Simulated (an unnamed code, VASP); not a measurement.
One calculation of Si5N, two programs

Contents of INCAR:

```
SYSTEM = Si5N
  PREC = Accurate
  ENCUT = 600
  EDIFF = 1E-6
  ISMEAR = 0
  SIGMA = 0.1
  LREAL = .FALSE.
  LASPH = .TRUE.
  NELM = 60
  ALGO = Normal
  ISIF = 3
  LWAVE = .FALSE.
  LCHARG = .FALSE.
  GGA = PE
  IBRION = 2
  NSW = 90
  EDIFFG = -0.04
```

KPOINTS

```
regular mesh
0
G
  6 6 4
  0 0 0
```

Contents of POSCAR:

```
Si5N
1.0
    5.0928537700      0.0000000000      0.0000000000
   -2.5464268800      4.4105407400      0.0000000000
    0.0000000000      0.0000000000      4.7090932700
Si N
5 1
Direct
    0.6666666700      0.3333333300      0.0000000000
    0.3333333300      0.6666666700      0.0000000000
    0.0000000000      0.3230609900      0.5000000000
    0.6769390100      0.6769390100      0.5000000000
    0.3230609900      0.0000000000      0.5000000000
    0.0000000000      0.0000000000      0.0000000000
```

Input for the unnamed code:

```yaml
crystal:
  lattice:
    - [5.09285377, 0.0, 0.0]
    - [-2.54642688, 4.41054074, 0.0]
    - [0.0, 0.0, 4.70909327]
  atoms:
    - { symbol: Si, position: [0.66666667, 0.33333333, 0.0] }
    - { symbol: Si, position: [0.33333333, 0.66666667, 0.0] }
    - { symbol: Si, position: [0.0, 0.32306099, 0.5] }
    - { symbol: Si, position: [0.67693901, 0.67693901, 0.5] }
    - { symbol: Si, position: [0.32306099, 0.0, 0.5] }
    - { symbol: "N", position: [0.0, 0.0, 0.0] }
basis:
  ecutwfc: 420
kpoints:
  mp_grid: { grid: [6, 6, 4] }
hamiltonian:
  xc: pbe
scf:
  occupations: { method: gaussian, width: 0.1 }
  lower_state_search: "off"
output:
  forces: true
  stress: true
  eigenvalues: true
relax:
  adjacent_minimum: "off"
  f_tol: 0.04
  max_steps: 70
  cell: { stress_tol: 0.4 }
```

Change from the starting cell: species swapped into the Zr5Sn type (P-62m, No. 189).

Alike in both runs: task relaxation of cell and atoms; functional PBE; k mesh 6 × 6 × 4; occupations gaussian, width 0.1 eV; no spin polarisation.

|  | VASP | unnamed code |
| --- | --- | --- |
| version | VASP 6.6.1 | unnamed code |
| potentials or method | VASP PAW PBE potentials, release 64 (Si, N), cutoff 600 eV | scalar-relativistic, plane waves, PAW |
| valence electrons in the cell | 25 | 25 |

VASP gave:

* gap on the k mesh at the Fermi level, each at its own relaxed structure (eV): none
* relaxed volume (Å³/atom): 13.65
* relaxed cell length with the largest relative difference (Å): 2.896

Q: Estimate the unnamed code's values.

A: gap on the k mesh at the Fermi level, each at its own relaxed structure (eV): none; relaxed volume (Å³/atom): 13.64; relaxed cell length with the largest relative difference (Å): 2.893.

A gap of «none» marks a metal or a gap that the smearing closes.

Noted on VASP's run: the volume moved by over 15 %.

Run times:

|  | unnamed code | VASP |
| --- | --- | --- |
| wall time | 95 s | not given |
| run on | 1 thread | 1 core |
| processor | Intel Xeon at 2.7 GHz | Intel Xeon Platinum 8375C (Ice Lake) |
| launch command | `dft run input.yaml --threads 1 --pin off --max-ram 2560MiB --backend cpu --events-out ev --progress --plain --runs-dir out` | `mpirun -np 1 vasp_std > vasp.out` |

Each time is that of a single run on a host shared with other jobs, which can slow it. The unnamed code's time covers its whole relaxation, of 18 steps. The unnamed code was a development build. These times show the scale of the cost.
